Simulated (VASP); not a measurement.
# Al2Cu (I4/mmm) in VASP: a series of runs

The runs below take Al2Cu through single point, with PBEsol.

Everything below comes from runs of VASP 6.6.1. Logs are shortened: lines on timing, memory, paths and dates and some standing lists are left out, and cuts for length are marked.

### Step 1. The cell of the first run

Symmetry: I4/mmm, No. 139, tetragonal system. The conventional cell has a = 4.049 Å, b = 4.049 Å, c = 5.583 Å, α = 90.00°, β = 90.00°, γ = 90.00°. Within 3.2 Å of Al (site symmetry -4m2) lie 4 Cu at 2.46 Å and 6 Al at 2.79 to 2.86 Å. Within 3.2 Å of Cu (site symmetry 4/mmm) lie 8 Al at 2.46 Å.

### Step 2. Single point, PBEsol (strain -0.0250 x Voigt [0, 0, 1, 0, 0, 0])

File INCAR:

```
PREC = Accurate ; ENCUT = 520
EDIFF = 1E-7 ; ISMEAR = 0
SIGMA = 0.15 ; LREAL = F
LASPH = T ; NELM = 60
ALGO = Fast ; ISIF = 2
LWAVE = F ; LCHARG = F
GGA = PS ; NBANDS = 16
```

File KPOINTS:

```
Automatic mesh
0
Gamma
  16 16 16
```

File POSCAR:

```
Al2Cu
1.0
   -2.0246315513      2.0246315513      2.7914383141
    2.0246315513     -2.0246315513      2.7914383141
    2.0246315513      2.0246315513     -2.7914383141
Al Cu
2 1
Direct
    0.7500000000      0.2500000000      0.5000000000
    0.2500000000      0.7500000000      0.5000000000
    0.5000000000      0.5000000000      0.0000000000
```

Potentials or basis: VASP PAW PBE potentials, release 64 (Al, Cu).

On the command line:

```bash
> cat potpaw_PBE.64/Al/POTCAR potpaw_PBE.64/Cu/POTCAR > POTCAR
> mpirun -np 1 vasp_std > vasp.out
```

OUTCAR:

```text
PREC = Accurate
   ENCUT = 520
   EDIFF = 1E-7
   ISMEAR = 0
   LREAL = F
   LASPH = T
   NELM = 60
   ISIF = 2
   GGA = PS

 ion  position               nearest neighbor table
   1  0.750  0.250  0.500-   3 2.46   3 2.46   3 2.46   3 2.46   2 2.79   2 2.79   2 2.86   2 2.86
                             2 2.86   2 2.86
   2  0.250  0.750  0.500-   3 2.46   3 2.46   3 2.46   3 2.46   1 2.79   1 2.79   1 2.86   1 2.86
                             1 2.86   1 2.86
   3  0.500  0.500  0.000-   2 2.46   1 2.46   2 2.46   1 2.46   1 2.46   2 2.46   1 2.46   2 2.46

  LATTYP: Found a body centered tetragonal cell.
 ALAT       =     4.0492631026
 C/A-ratio  =     1.3787389179

  Lattice vectors:

 A1 = (  -2.0246315513,   2.0246315513,   2.7914383141)
 A2 = (   2.0246315513,  -2.0246315513,   2.7914383141)
 A3 = (   2.0246315513,   2.0246315513,  -2.7914383141)

Analysis of symmetry for initial positions (statically):
=====================================================================
 Subroutine PRICEL returns:
 Original cell was already a primitive cell.

 Routine SETGRP: Setting up the symmetry group for a
 body centered tetragonal supercell.

 Subroutine GETGRP returns: Found 16 space group operations
 (whereof 16 operations were pure point group operations)
 out of a pool of 16 trial point group operations.

The static configuration has the point symmetry D_4h.

Analysis of symmetry for dynamics (positions and initial velocities):
=====================================================================
 Subroutine PRICEL returns:
 Original cell was already a primitive cell.

 Routine SETGRP: Setting up the symmetry group for a
 body centered tetragonal supercell.

 Subroutine GETGRP returns: Found 16 space group operations
 (whereof 16 operations were pure point group operations)
 out of a pool of 16 trial point group operations.

The dynamic configuration has the point symmetry D_4h.

 Subroutine INISYM returns: Found 16 space group operations
 (whereof 16 operations are pure point group operations),
 and found     1 'primitive' translations

----------------------------------------------------------------------------------------

                                     Primitive cell

  volume of cell :      45.7699

  direct lattice vectors                    reciprocal lattice vectors
    -2.024631551  2.024631551  2.791438314     0.000000000  0.246958514  0.179119129
     2.024631551 -2.024631551  2.791438314     0.246958514  0.000000000  0.179119129
     2.024631551  2.024631551 -2.791438314     0.246958514  0.246958514  0.000000000

  length of vectors
     3.998799032  3.998799032  3.998799032     0.305077318  0.305077318  0.349252080

  position of ions in fractional coordinates (direct lattice)
     0.750000000  0.250000000  0.500000000
     0.250000000  0.750000000  0.500000000
     0.500000000  0.500000000  0.000000000

  ion indices of the primitive-cell ions
   primitive index   ion index
                 1           1
                 2           2
                 3           3

----------------------------------------------------------------------------------------

 KPOINTS: Automatic mesh

Automatic generation of k-mesh.
 Grid dimensions read from file:
 generate k-points for:   16   16   16

 Generating k-lattice:

  Cartesian coordinates                     Fractional coordinates (reciprocal lattice)
     0.000000000  0.015434907  0.011194946     0.062500000  0.000000000  0.000000000
     0.015434907  0.000000000  0.011194946     0.000000000  0.062500000  0.000000000
     0.015434907  0.015434907  0.000000000     0.000000000  0.000000000  0.062500000

  Length of vectors
     0.019067332  0.019067332  0.021828255

  Shift w.r.t. Gamma in fractional coordinates (k-lattice)
     0.000000000  0.000000000  0.000000000

 Subroutine IBZKPT returns following result:
 ===========================================

 Found    349 irreducible k-points:

 Following reciprocal coordinates:
            Coordinates               Weight
  0.000000  0.000000  0.000000      1.000000
  0.062500  0.000000  0.000000      8.000000
  0.125000  0.000000  0.000000      8.000000
  0.187500 -0.000000  0.000000      8.000000
  0.250000  0.000000  0.000000      8.000000
  0.312500 -0.000000  0.000000      8.000000
[... 16 lines left out ...]
 -0.125000  0.062500  0.000000     16.000000
 -0.062500  0.062500  0.000000      4.000000
 [... further k-points ...]
   k-points           NKPTS =    349   k-points in BZ     NKDIM =    349   number of bands    NBANDS=     16
   number of dos      NEDOS =    301   number of ions     NIONS =      3
   total plane-waves  NPLWV =  27000
   dimension x,y,z NGX =    30 NGY =   30 NGZ =   30
   dimension x,y,z NGXF=    60 NGYF=   60 NGZF=   60
   ions per type =               2   1
   NGX,Y,Z   is equivalent  to a cutoff of  12.47, 12.47, 12.47 a.u.
   NGXF,Y,Z  is equivalent  to a cutoff of  24.94, 24.94, 24.94 a.u.
 SYSTEM =  unknown system
   PREC   = accura    normal or accurate (medium, high low for compatibility)
   ISTART =      0    job   : 0-new  1-cont  2-samecut
   ICHARG =      2    charge: 1-file 2-atom 10-const
   ISPIN  =      1    spin polarized calculation?
   LNONCOLLINEAR =      F non collinear calculations
   LSORBIT =      F    spin-orbit coupling
   LASPH  =      T    aspherical Exc in radial PAW
   ENCUT  =  520.0 eV  38.22 Ry    6.18 a.u.   7.44  7.44  7.44*2*pi/ulx,y,z
   NELM   =     60;   NELMIN=  2; NELMDL= -5     # of ELM steps
   EDIFF  = 0.1E-06   stopping-criterion for ELM
   LREAL  =      F    real-space projection
   EDIFFG = 0.1E-05   stopping-criterion for IOM
   NSW    =      0    number of steps for IOM
   IBRION =     -1    ionic relax: 0-MD 1-quasi-New 2-CG
   NFREE  =      0    steps in history (QN), initial steepest desc. (CG)
   ISIF   =      2    stress and relaxation
   ISYM   =      2    0-nonsym 1-usesym 2-fastsym
   POTIM  = 0.5000    time-step for ionic-motion
   TEBEG  =    0.0;   TEEND  =   0.0 temperature during run
   PSTRESS=    0.0 pullay stress
   NELECT =      17.0000    total number of electrons
   NUPDOWN=      -1.0000    fix difference up-down
   EMIN   =  10.00;   EMAX   =-10.00  energy-range for DOS
   EFERMI =   0.00;   METHOD = LEGACY
   ISMEAR =     0;   SIGMA  =   0.15  broadening in eV -4-tet -1-fermi 0-gaus
   EFERMI_NEDOS =   21; number of points for ismear=-14 and -15
   IALGO  =     68    algorithm
   IMIX   =      4    mixing-type and parameters
     AMIX     =   0.40;   BMIX     =  1.00
     AMIX_MAG =   1.60;   BMIX_MAG =  1.00
  volume/ion in A,a.u.               =      15.26       102.96
  Fermi-wavevector in a.u.,A,eV,Ry     =   1.176787  2.223805 18.841718  1.384827
  Thomas-Fermi vector in A             =   2.313145
   LORBIT       =      0    0 simple, 1 ext, 2 COOP (PROOUT), +10 PAW based schemes
   GGA     = PS    functional components
   LHFCALC =     F    Hartree Fock is set to
   AEXX    =    0.0000 exact exchange contribution
   IVDW    =     0    specifies the selected vdW correction
   LEPSILON=     F    determine dielectric tensor
   LRPA    =     F    only Hartree local field effects (RPA)
 non-spin polarized calculation
 RMM-DIIS sequential band-by-band and
 Gauss-broadening in eV      SIGMA  =   0.15
  energy-cutoff  :      520.00
  volume of cell :       45.77
 maximum number of plane-waves:      1255
 NGX is ok and might be reduce to    30

 number of electron      17.0000012 magnetization

 Free energy of the ion-electron system (eV)
  ---------------------------------------------------
  ext. energy  EPLUGINS =         0.00000000
  ---------------------------------------------------
  free energy    TOTEN  =       -12.99937887 eV

  energy without entropy =      -12.99000347  energy(sigma->0) =      -12.99469117

 E-fermi :   7.3618     XC(G=0): -10.7414

 val. band max:        7.3551804477   @ k =  -0.2500  -0.3125   0.1250
 cond. band min:       7.3664130577   @ k =   0.5000   0.1250  -0.0000
 fundamental gap:      0.0112326099
 Fermi energy:         7.3617515601

 k-point     1 :       0.0000    0.0000    0.0000
  band No.  band energies     occupation
      1      -3.1050      2.00000
      2       2.6146      2.00000
      3       2.6415      2.00000
      4       2.6415      2.00000
      5       3.1917      2.00000
      6       3.2364      2.00000
[... 8 lines left out ...]
     15      14.2261      0.00000
     16      15.0783      0.00000

 k-point     2 :       0.0625    0.0000    0.0000
  band No.  band energies     occupation
      1      -3.0511      2.00000
      2       2.6081      2.00000
      3       2.6398      2.00000
      4       2.6499      2.00000
      5       3.1896      2.00000
      6       3.2337      2.00000
[... 8 lines left out ...]
     15      13.8313      0.00000
     16      14.5044      0.00000

 k-point     3 :       0.1250    0.0000    0.0000
  band No.  band energies     occupation
      1      -2.8898      2.00000
      2       2.5614      2.00000
      3       2.6595      2.00000
      4       2.6729      2.00000
      5       3.1853      2.00000
      6       3.2273      2.00000
[... 8 lines left out ...]
     15      13.4638      0.00000
     16      14.1268      0.00000

 k-point     4 :       0.1875   -0.0000    0.0000
  band No.  band energies     occupation
      1      -2.6227      2.00000
      2       2.4725      2.00000
      3       2.6935      2.00000
      4       2.7043      2.00000
      5       3.1839      2.00000
      6       3.2216      2.00000
[... 8 lines left out ...]
     15      13.5975      0.00000
     16      14.5057      0.00000
[... 324 lines left out ...]
 k-point    22 :      -0.1875    0.0625   -0.0000
  band No.  band energies     occupation
      1      -2.6792      2.00000
      2       2.5060      2.00000
      3       2.6824      2.00000
      4       2.7024      2.00000
      5       3.1582      2.00000
      6       3.2408      2.00000
[... 8 lines left out ...]
     15      14.1022      0.00000
     16      14.5701      0.00000

 k-point    23 :      -0.1250    0.0625    0.0000
  band No.  band energies     occupation
      1      -2.9100      2.00000
      2       2.5801      2.00000
      3       2.6487      2.00000
      4       2.6726      2.00000
      5       3.1699      2.00000
      6       3.2401      2.00000
[... 8 lines left out ...]
     15      13.9270      0.00000
     16      14.7144      0.00000

 k-point    24 :      -0.0625    0.0625    0.0000
  band No.  band energies     occupation
      1      -3.0343      2.00000
      2       2.6212      2.00000
      3       2.6255      2.00000
      4       2.6534      2.00000
      5       3.1823      2.00000
      6       3.2384      2.00000
[... 8 lines left out ...]
     15      14.3108      0.00000
     16      15.1649      0.00000

 [... further k-points ...]

------------------------ aborting loop because EDIFF is reached ----------------------------------------

  FORCE on cell =-STRESS in cart. coord.  units (eV):
  Direction    XX          YY          ZZ          XY          YZ          ZX
  --------------------------------------------------------------------------------------
  -------------------------------------------------------------------------------------
  Total        0.6077609      0.6077609      1.4579597      0.0000000      0.0000000     -0.0000000
  in kB       21.2746940     21.2746940     51.0359358      0.0000000      0.0000000     -0.0000000
  external PRESSURE =      31.1951080 kB  Pullay stress =       0.0000000 kB

 VOLUME and BASIS-vectors are now :
 -----------------------------------------------------------------------------
  energy-cutoff  :      520.00
  volume of cell :       45.77
      direct lattice vectors                 reciprocal lattice vectors
    -2.024631551  2.024631551  2.791438314     0.000000000  0.246958514  0.179119129
     2.024631551 -2.024631551  2.791438314     0.246958514  0.000000000  0.179119129
     2.024631551  2.024631551 -2.791438314     0.246958514  0.246958514  0.000000000

 POSITION                                       TOTAL-FORCE (eV/Angst)
 -----------------------------------------------------------------------------------
      0.00000      2.02463      1.39572        -0.000000     -0.000000      0.000000
      2.02463      0.00000      1.39572         0.000000      0.000000     -0.000000
      0.00000      0.00000      2.79144        -0.000000     -0.000000     -0.000000
 -----------------------------------------------------------------------------------
    total drift:                                0.000000     -0.000000      0.000000

  FREE ENERGIE OF THE ION-ELECTRON SYSTEM (eV)
  ---------------------------------------------------
  free  energy   TOTEN  =       -12.9993788750 eV

  energy  without entropy=      -12.9900034735  energy(sigma->0) =      -12.99469117
```

It took 4.6 min on 1 thread of Intel Xeon Platinum 8488C (Sapphire Rapids), shared host; peak memory 0.35 GiB.

What came out:

```yaml
Free_energy: -12.9994 eV
Pressure: 3.1 GPa
Band_gap_on_the_k_mesh: zero (an odd number of electrons rules out a gap without spin polarisation)
```

Caveat: the cell differs from its parent crystal (strain -0.0250 x Voigt [0, 0, 1, 0, 0, 0]); the cell stands under pressure; the PAW data sets were made with another functional, which shifts forces and pressure a little.

### Step 3. Single point, PBEsol (strain +0.0250 x Voigt [0, 0, 1, 0, 0, 0])

File INCAR:

```
SYSTEM = Al2Cu
ALGO     = Fast           ! electronic algorithm
EDIFF    = 1E-6           ! SCF threshold, eV
ENCUT    = 520            ! plane-wave cutoff, eV
GGA      = PS             ! functional
ISIF     = 2              ! what is computed and relaxed
ISMEAR   = 0              ! smearing method
LASPH    = .True.         ! aspherical terms in the spheres
LCHARG   = .False.        ! write CHGCAR
LREAL    = .False.        ! projectors in reciprocal space
LWAVE    = .False.        ! write WAVECAR
NBANDS   = 16             ! bands
NELM     = 80             ! most SCF steps
PREC     = Accurate       ! precision mode
SIGMA    = 0.15           ! smearing width, eV
```

File KPOINTS:

```
k-points
0
Gamma
  16 16 16
  0 0 0
```

File POSCAR:

```
Al2Cu
1.0
   -2.0246315513      2.0246315513      2.9345889969
    2.0246315513     -2.0246315513      2.9345889969
    2.0246315513      2.0246315513     -2.9345889969
Al Cu
2 1
Direct
    0.7500000000      0.2500000000      0.5000000000
    0.2500000000      0.7500000000      0.5000000000
    0.5000000000      0.5000000000      0.0000000000
```

Potentials or basis: VASP PAW PBE potentials, release 64 (Al, Cu).

On the command line:

```bash
> cat potpaw_PBE.64/Al/POTCAR potpaw_PBE.64/Cu/POTCAR > POTCAR
> mpirun -np 1 vasp_std > vasp.out
```

It took 3.3 min on 1 thread of Intel Xeon Platinum 8488C (Sapphire Rapids), shared host; peak memory 0.37 GiB.

Results (log left out):

```
Free energy            : -13.0060 eV
Pressure               : -2.2 GPa
Band gap on the k mesh : zero (an odd number of electrons rules out a gap without spin polarisation)
```

Stress tensor (GPa, compression positive):
```
-1.45  0.00  0.00
 0.00 -1.45  0.00
 0.00  0.00 -3.78
```

Levels at points of the mesh, in eV from the Fermi level:
| k point | band 6 | band 7 | band 8 | band 9 | band 10 | band 11 | band 12 | band 13 |
| --- | --- | --- | --- | --- | --- | --- | --- | --- |
| (0.00, 0.00, 0.00) | -3.95 | 2.77 | 2.80 | 2.80 | 2.96 | 2.96 | 3.07 | 4.12 |
| (0.50, 0.00, 0.00) | -3.91 | -3.90 | 0.50 | 0.72 | 2.78 | 2.97 | 3.75 | 4.32 |
| (0.50, 0.50, 0.00) | -3.82 | -3.68 | -2.10 | -1.92 | 0.20 | 1.46 | 8.97 | 10.06 |
| (0.50, 0.50, 0.50) | -3.81 | -3.76 | -1.85 | -1.85 | 0.49 | 1.60 | 8.97 | 10.58 |

Caveat: the cell differs from its parent crystal (strain +0.0250 x Voigt [0, 0, 1, 0, 0, 0]); the PAW data sets were made with another functional, which shifts forces and pressure a little.

(Continued in part 2 of 2.)

The gap in the log of VASP goes by the Fermi energy; the results here count the filled bands.